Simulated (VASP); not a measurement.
Input of a VASP 6.6.1 run:

File INCAR:

```
PREC = Accurate ; ENCUT = 520
EDIFF = 1E-6 ; ISMEAR = 0
SIGMA = 0.05 ; LREAL = False
LASPH = True ; NELM = 120
ALGO = Normal ; ISIF = 2
LWAVE = False ; LCHARG = False
LDIPOL = True ; IDIPOL = 3
DIPOL = 0.5 0.5 0.369 ; GGA = PE
NBANDS = 80 ; GGA_COMPAT = False
NELMDL = -8
```

Contents of KPOINTS:

```
regular mesh
0
Gamma
  9 9 1
```

POSCAR

```
Al11O15
1.0
    4.8111003647      0.0000000000      0.0000000000
   -2.4055501824      4.1665351360      0.0000000000
    0.0000000000      0.0000000000     31.5742945579
Al O
11 15
Direct
    0.3333333333      0.6666666667      0.2193300107
    1.0000000000      0.0000000000      0.2503583879
    0.6666666667      0.3333333333      0.2588931581
    0.3333333333      0.6666666667      0.3194058082
    0.0000000000      0.0000000000      0.3337673503
    0.6666666667      0.3333333333      0.3876149971
    0.3333333333      0.6666666667      0.4037028185
    0.0000000000      0.0000000000      0.4561929765
    0.6666666667      0.3333333333      0.4732250937
    0.3333333333      0.6666666667      0.5291946803
    0.0000000000      0.0000000000      0.5401086045
    0.6819188981      0.0250610388      0.2225610965
    0.9749389612      0.6568578592      0.2225610965
    0.3431421408      0.3180811019      0.2225610965
    1.0011472347      0.3117398406      0.2911953236
    0.6882601594      0.6894073941      0.2911953236
    0.3105926059     -0.0011472347      0.2911953236
    0.3319015337      0.3594687898      0.3610235473
    0.6405312102      0.9724327439      0.3610235473
    0.0275672561      0.6680984663      0.3610235473
    0.6664091215      0.6387452005      0.4301808618
    0.3612547995      0.0276639210      0.4301808618
    0.9723360790      0.3335908785      0.4301808618
    0.0017742090      0.6944224196      0.4994109868
    0.3055775804      0.3073517894      0.4994109868
    0.6926482106     -0.0017742090      0.4994109868
```

Potentials or basis: VASP PAW PBE potentials, release 64 (Al, O).

Launch:

```bash
$ cat potpaw_PBE.64/Al/POTCAR potpaw_PBE.64/O/POTCAR > POTCAR
$ mpirun -np 1 vasp_std > vasp.out
```

Q: Predict the band gap on the k mesh.

A: Zero (an odd number of electrons rules out a gap without spin polarisation).

Q: What does it give for the largest force?

A: 0.947 eV/Å.

Forces on the atoms (eV/Å):
```
Al   0.000  0.000 -0.043
Al   0.000  0.000 -0.037
Al   0.000  0.000 -0.021
Al   0.000  0.000  0.007
Al   0.000  0.000  0.004
Al   0.000  0.000 -0.016
Al   0.000  0.000 -0.001
Al   0.000  0.000 -0.056
Al   0.000  0.000 -0.185
Al   0.000  0.000 -0.015
Al   0.000  0.000  0.947
O    0.008  0.016  0.020
O   -0.018 -0.001  0.020
O    0.009 -0.015  0.020
O    0.000  0.001  0.003
O    0.000 -0.001  0.003
O    0.001  0.000  0.003
O    0.001 -0.002  0.000
O    0.001  0.002  0.000
O   -0.003  0.000  0.000
O   -0.015  0.012 -0.009
O   -0.002 -0.019 -0.009
O    0.018  0.008 -0.009
O   -0.177 -0.304 -0.210
O    0.352 -0.001 -0.210
O   -0.175  0.306 -0.210
```

Caveat: an odd number of electrons without spin polarisation forces a metal; a magnetic or distorted state may lie lower.

The PBE single point behind this (26 atoms in its input) took 63 min of wall time on one MPI rank of Intel Xeon 8259CL. The host was shared with other jobs.
